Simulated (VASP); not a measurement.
# Pt2F (Fm-3m) in VASP: relaxation of cell and atoms with PBE

Aim: the relaxation of cell and atoms of Pt2F with PBE.

All numbers are computed with VASP 6.6.1; they aren't measurements. Logs are shortened: lines on timing, memory, paths and dates and some standing lists are left out, and cuts for length are marked.

## (1) The cell of the first run

It takes space group Fm-3m (No. 225, cubic). The conventional cell has a = 5.560 Å, b = 5.560 Å, c = 5.560 Å, α = 90.00°, β = 90.00°, γ = 90.00°. Pt (site symmetry -43m) has 4 F at 2.41 Å and 6 Pt at 2.78 Å within 3.2 Å. F (site symmetry m-3m) has 8 Pt at 2.41 Å within 3.2 Å.

The cell was generated, and may not be a known phase.

## (2) Relaxation of cell and atoms, PBE

File INCAR:

```
PREC = Accurate
ENCUT = 600
EDIFF = 1E-7
ISMEAR = 0
SIGMA = 0.1
LREAL = False
LASPH = True
NELM = 120
ALGO = Normal
ISIF = 3
LWAVE = False
LCHARG = False
GGA = PE
IBRION = 2
NSW = 90
EDIFFG = -0.04
GGA_COMPAT = False
NELMIN = 4
```

File KPOINTS:

```
regular mesh
0
Gamma
  6 6 6
```

File POSCAR:

```
Pt2F
1.0
    0.0000000000      2.7802173900      2.7802173900
    2.7802173900      0.0000000000      2.7802173900
    2.7802173900      2.7802173900      0.0000000000
Pt F
2 1
Direct
    0.2500000000      0.2500000000      0.2500000000
    0.7500000000      0.7500000000      0.7500000000
    0.0000000000      0.0000000000      0.0000000000
```

Potentials or basis: VASP PAW PBE potentials, release 64 (Pt, F).

Run with:

```sh
cat potpaw_PBE.64/Pt/POTCAR potpaw_PBE.64/F/POTCAR > POTCAR
mpirun -np 1 vasp_std > vasp.out
```

OUTCAR:

```text
PREC = Accurate
   ENCUT = 600
   EDIFF = 1E-7
   ISMEAR = 0
   LREAL = False
   LASPH = True
   NELM = 120
   ISIF = 3
   GGA = PE
   IBRION = 2
   NSW = 90
   EDIFFG = -0.04
   NELMIN = 4

 ion  position               nearest neighbor table
   1  0.250  0.250  0.250-   3 2.41   3 2.41   3 2.41   3 2.41   2 2.78   2 2.78   2 2.78   2 2.78
                             2 2.78   2 2.78
   2  0.750  0.750  0.750-   3 2.41   3 2.41   3 2.41   3 2.41   1 2.78   1 2.78   1 2.78   1 2.78
                             1 2.78   1 2.78
   3  0.000  0.000  0.000-   2 2.41   2 2.41   2 2.41   1 2.41   2 2.41   1 2.41   1 2.41   1 2.41

  LATTYP: Found a face centered cubic cell.
 ALAT       =     5.5604347800

  Lattice vectors:

 A1 = (   0.0000000000,   2.7802173900,   2.7802173900)
 A2 = (   2.7802173900,   0.0000000000,   2.7802173900)
 A3 = (   2.7802173900,   2.7802173900,   0.0000000000)

Analysis of symmetry for initial positions (statically):
=====================================================================
 Subroutine PRICEL returns:
 Original cell was already a primitive cell.

 Routine SETGRP: Setting up the symmetry group for a
 face centered cubic supercell.

 Subroutine GETGRP returns: Found 48 space group operations
 (whereof 48 operations were pure point group operations)
 out of a pool of 48 trial point group operations.

The static configuration has the point symmetry O_h .

Analysis of symmetry for dynamics (positions and initial velocities):
=====================================================================
 Subroutine PRICEL returns:
 Original cell was already a primitive cell.

 Routine SETGRP: Setting up the symmetry group for a
 face centered cubic supercell.

 Subroutine GETGRP returns: Found 48 space group operations
 (whereof 48 operations were pure point group operations)
 out of a pool of 48 trial point group operations.

The dynamic configuration has the point symmetry O_h .

 Subroutine INISYM returns: Found 48 space group operations
 (whereof 48 operations are pure point group operations),
 and found     1 'primitive' translations

----------------------------------------------------------------------------------------

                                     Primitive cell

  volume of cell :      42.9800

  direct lattice vectors                    reciprocal lattice vectors
     0.000000000  2.780217390  2.780217390    -0.179842052  0.179842052  0.179842052
     2.780217390  0.000000000  2.780217390     0.179842052 -0.179842052  0.179842052
     2.780217390  2.780217390  0.000000000     0.179842052  0.179842052 -0.179842052

  length of vectors
     3.931821139  3.931821139  3.931821139     0.311495571  0.311495571  0.311495571

  position of ions in fractional coordinates (direct lattice)
     0.250000000  0.250000000  0.250000000
     0.750000000  0.750000000  0.750000000
     0.000000000  0.000000000  0.000000000

  ion indices of the primitive-cell ions
   primitive index   ion index
                 1           1
                 2           2
                 3           3

----------------------------------------------------------------------------------------

 KPOINTS: regular mesh

Automatic generation of k-mesh.
 Grid dimensions read from file:
 generate k-points for:    6    6    6

 Generating k-lattice:

  Cartesian coordinates                     Fractional coordinates (reciprocal lattice)
    -0.029973675  0.029973675  0.029973675     0.166666667  0.000000000  0.000000000
     0.029973675 -0.029973675  0.029973675     0.000000000  0.166666667  0.000000000
     0.029973675  0.029973675 -0.029973675     0.000000000  0.000000000  0.166666667

  Length of vectors
     0.051915929  0.051915929  0.051915929

  Shift w.r.t. Gamma in fractional coordinates (k-lattice)
     0.000000000  0.000000000  0.000000000

 Subroutine IBZKPT returns following result:
 ===========================================

 Found     16 irreducible k-points:

 Following reciprocal coordinates:
            Coordinates               Weight
  0.000000  0.000000  0.000000      1.000000
  0.166667  0.000000  0.000000      8.000000
  0.333333  0.000000  0.000000      8.000000
  0.500000  0.000000  0.000000      4.000000
  0.166667  0.166667  0.000000      6.000000
  0.333333  0.166667  0.000000     24.000000
[... 8 lines left out ...]
 -0.333333  0.333333  0.166667     24.000000
 -0.333333  0.500000  0.166667     12.000000
   k-points           NKPTS =     16   k-points in BZ     NKDIM =     16   number of bands    NBANDS=     17
   number of dos      NEDOS =    301   number of ions     NIONS =      3
   total plane-waves  NPLWV =  32768
   dimension x,y,z NGX =    32 NGY =   32 NGZ =   32
   dimension x,y,z NGXF=    64 NGYF=   64 NGZF=   64
   ions per type =               2   1
   NGX,Y,Z   is equivalent  to a cutoff of  13.53, 13.53, 13.53 a.u.
   NGXF,Y,Z  is equivalent  to a cutoff of  27.06, 27.06, 27.06 a.u.
 SYSTEM =  unknown system
   PREC   = accura    normal or accurate (medium, high low for compatibility)
   ISTART =      0    job   : 0-new  1-cont  2-samecut
   ICHARG =      2    charge: 1-file 2-atom 10-const
   ISPIN  =      1    spin polarized calculation?
   LNONCOLLINEAR =      F non collinear calculations
   LSORBIT =      F    spin-orbit coupling
   LASPH  =      T    aspherical Exc in radial PAW
   ENCUT  =  600.0 eV  44.10 Ry    6.64 a.u.   7.85  7.85  7.85*2*pi/ulx,y,z
   NELM   =    120;   NELMIN=  4; NELMDL= -5     # of ELM steps
   EDIFF  = 0.1E-06   stopping-criterion for ELM
   LREAL  =      F    real-space projection
   EDIFFG = -.4E-01   stopping-criterion for IOM
   NSW    =     90    number of steps for IOM
   IBRION =      2    ionic relax: 0-MD 1-quasi-New 2-CG
   NFREE  =      1    steps in history (QN), initial steepest desc. (CG)
   ISIF   =      3    stress and relaxation
   ISYM   =      2    0-nonsym 1-usesym 2-fastsym
   POTIM  = 0.5000    time-step for ionic-motion
   TEBEG  =    0.0;   TEEND  =   0.0 temperature during run
   PSTRESS=    0.0 pullay stress
   NELECT =      27.0000    total number of electrons
   NUPDOWN=      -1.0000    fix difference up-down
   EMIN   =  10.00;   EMAX   =-10.00  energy-range for DOS
   EFERMI =   0.00;   METHOD = LEGACY
   ISMEAR =     0;   SIGMA  =   0.10  broadening in eV -4-tet -1-fermi 0-gaus
   EFERMI_NEDOS =   21; number of points for ismear=-14 and -15
   IALGO  =     38    algorithm
   IMIX   =      4    mixing-type and parameters
     AMIX     =   0.40;   BMIX     =  1.00
     AMIX_MAG =   1.60;   BMIX_MAG =  1.00
  volume/ion in A,a.u.               =      14.33        96.68
  Fermi-wavevector in a.u.,A,eV,Ry     =   1.402084  2.649554 26.746866  1.965839
  Thomas-Fermi vector in A             =   2.524881
   LORBIT       =      0    0 simple, 1 ext, 2 COOP (PROOUT), +10 PAW based schemes
   GGA     = PE    functional components
   LHFCALC =     F    Hartree Fock is set to
   AEXX    =    0.0000 exact exchange contribution
   IVDW    =     0    specifies the selected vdW correction
   LEPSILON=     F    determine dielectric tensor
   LRPA    =     F    only Hartree local field effects (RPA)
 conjugate gradient relaxation of ions
 non-spin polarized calculation
 Gauss-broadening in eV      SIGMA  =   0.10
  energy-cutoff  :      600.00
  volume of cell :       42.98
 maximum number of plane-waves:      1459
   NGX = 15   NGY = 15   NGZ = 15

--------------------------------------- Ionic step        1  -------------------------------------------

 number of electron      27.0000009 magnetization

 Free energy of the ion-electron system (eV)
  ---------------------------------------------------
  ext. energy  EPLUGINS =         0.00000000
  ---------------------------------------------------
  free energy    TOTEN  =       -11.77646982 eV

  energy without entropy =      -11.74732977  energy(sigma->0) =      -11.76189980

------------------------ aborting loop because EDIFF is reached ----------------------------------------

  FORCE on cell =-STRESS in cart. coord.  units (eV):
  Direction    XX          YY          ZZ          XY          YZ          ZX
  --------------------------------------------------------------------------------------
  -------------------------------------------------------------------------------------
  Total        3.3238130      3.3238130      3.3238130      0.0000000      0.0000000      0.0000000
  in kB      123.9027374    123.9027374    123.9027374      0.0000000      0.0000000      0.0000000
  external PRESSURE =     123.9027374 kB  Pullay stress =       0.0000000 kB

 VOLUME and BASIS-vectors are now :
 -----------------------------------------------------------------------------
  energy-cutoff  :      600.00
  volume of cell :       42.98
      direct lattice vectors                 reciprocal lattice vectors
     0.000000000  2.780217390  2.780217390    -0.179842052  0.179842052  0.179842052
     2.780217390  0.000000000  2.780217390     0.179842052 -0.179842052  0.179842052
     2.780217390  2.780217390  0.000000000     0.179842052  0.179842052 -0.179842052

 POSITION                                       TOTAL-FORCE (eV/Angst)
 -----------------------------------------------------------------------------------
      1.39011      1.39011      1.39011         0.000000      0.000000     -0.000000
      4.17033      4.17033      4.17033        -0.000000     -0.000000      0.000000
      0.00000      0.00000      0.00000        -0.000000      0.000000      0.000000
 -----------------------------------------------------------------------------------
    total drift:                                0.000000     -0.000000      0.000000

  FREE ENERGIE OF THE ION-ELECTRON SYSTEM (eV)
  ---------------------------------------------------
  free  energy   TOTEN  =       -11.7764698238 eV
[... 17 lines left out ...]
 VOLUME and BASIS-vectors are now :
 -----------------------------------------------------------------------------
  energy-cutoff  :      600.00
  volume of cell :       50.25
      direct lattice vectors                 reciprocal lattice vectors
     0.000000000  2.928819602  2.928819602    -0.170717240  0.170717240  0.170717240
     2.928819602  0.000000000  2.928819602     0.170717240 -0.170717240  0.170717240
     2.928819602  2.928819602  0.000000000     0.170717240  0.170717240 -0.170717240

 POSITION                                       TOTAL-FORCE (eV/Angst)
 -----------------------------------------------------------------------------------
      1.46441      1.46441      1.46441        -0.000000     -0.000000     -0.000000
      4.39323      4.39323      4.39323         0.000000      0.000000      0.000000
      5.85764      2.92882      2.92882         0.000000      0.000000     -0.000000
 -----------------------------------------------------------------------------------
    total drift:                                0.000000     -0.000000      0.000000

  FREE ENERGIE OF THE ION-ELECTRON SYSTEM (eV)
  ---------------------------------------------------
  free  energy   TOTEN  =       -11.7828089556 eV

  energy  without entropy=      -11.7431202122  energy(sigma->0) =      -11.76296458

--------------------------------------- Ionic step        3  -------------------------------------------

 number of electron      26.9999998 magnetization

 Free energy of the ion-electron system (eV)
  ---------------------------------------------------
  ext. energy  EPLUGINS =         0.00000000
  ---------------------------------------------------
  free energy    TOTEN  =       -11.89705170 eV

  energy without entropy =      -11.86281418  energy(sigma->0) =      -11.87993294

 E-fermi :   6.2751     XC(G=0): -11.8236

 val. band max:        6.2722561372   @ k =   0.3333   0.1667   0.0000
 cond. band min:       6.2861685386   @ k =   0.1667   0.1667   0.0000
 fundamental gap:      0.0139124014
 Fermi energy:         6.2751138876

 k-point     1 :       0.0000    0.0000    0.0000
  band No.  band energies     occupation
      1     -17.2192      2.00000
      2      -0.1279      2.00000
      3      -0.1279      2.00000
      4      -0.1279      2.00000
      5       1.1811      2.00000
      6       2.1712      2.00000
[... 9 lines left out ...]
     16      14.2259      0.00000
     17      14.2259      0.00000

 k-point     2 :       0.1667    0.0000    0.0000
  band No.  band energies     occupation
      1     -17.2034      2.00000
      2      -0.3775      2.00000
      3      -0.0335      2.00000
      4      -0.0335      2.00000
      5       2.1062      2.00000
      6       2.4078      2.00000
[... 9 lines left out ...]
     16      11.8028      0.00000
     17      14.9930      0.00000
[... 291 lines left out ...]
 VOLUME and BASIS-vectors are now :
 -----------------------------------------------------------------------------
  energy-cutoff  :      600.00
  volume of cell :       46.41
      direct lattice vectors                 reciprocal lattice vectors
     0.000000000  2.852209793  2.852209793    -0.175302673  0.175302673  0.175302673
     2.852209793  0.000000000  2.852209793     0.175302673 -0.175302673  0.175302673
     2.852209793  2.852209793  0.000000000     0.175302673  0.175302673 -0.175302673

 POSITION                                       TOTAL-FORCE (eV/Angst)
 -----------------------------------------------------------------------------------
      1.42610      1.42610      1.42610        -0.000000     -0.000000     -0.000000
      4.27831      4.27831      4.27831         0.000000      0.000000      0.000000
      0.00000      0.00000      0.00000         0.000000      0.000000     -0.000000
 -----------------------------------------------------------------------------------
    total drift:                                0.000000     -0.000000      0.000000

  FREE ENERGIE OF THE ION-ELECTRON SYSTEM (eV)
  ---------------------------------------------------
  free  energy   TOTEN  =       -11.8970517041 eV

  energy  without entropy=      -11.8628141764  energy(sigma->0) =      -11.87993294

 reached required accuracy - stopping structural energy minimisation
```

It took 77 s on 1 thread of Intel Xeon 8481C, shared host; peak memory 0.19 GiB.

What came out:

```yaml
Free_energy: -11.8971 eV
Relaxed_volume: 15.47 Å³/atom
Relaxed_cell: a = 4.034 Å, b = 4.034 Å, c = 4.034 Å, α = 60.00°, β = 60.00°, γ = 60.00°
Space_group_after_relaxing_to_0.1_Å: Fm-3m (No. 225)
Energy_gained_by_relaxing: 40.2 meV/atom
Ionic_steps: 3
Pressure_after_relaxing: -0.1 GPa
Band_gap_on_the_k_mesh: zero (an odd number of electrons rules out a gap without spin polarisation)
```

Step by step:
```
step  energy change (eV)  largest force (eV/Å)  pressure (GPa)  volume (Å³)
   1              0.0000                0.0000           12.39        42.98
   2             -0.0063                0.0000           -8.64        50.25
   3             -0.1206                0.0000           -0.13        46.41
```

Final structure:
```
Pt F
1.0
     0.00000    2.85221    2.85221
     2.85221    0.00000    2.85221
     2.85221    2.85221    0.00000
Pt F
2 1
Direct
  0.25000 0.25000 0.25000
  0.75000 0.75000 0.75000
  0.00000 0.00000 0.00000
```

Caveat: spin-orbit coupling is left out, which moves the levels of the heavy elements.
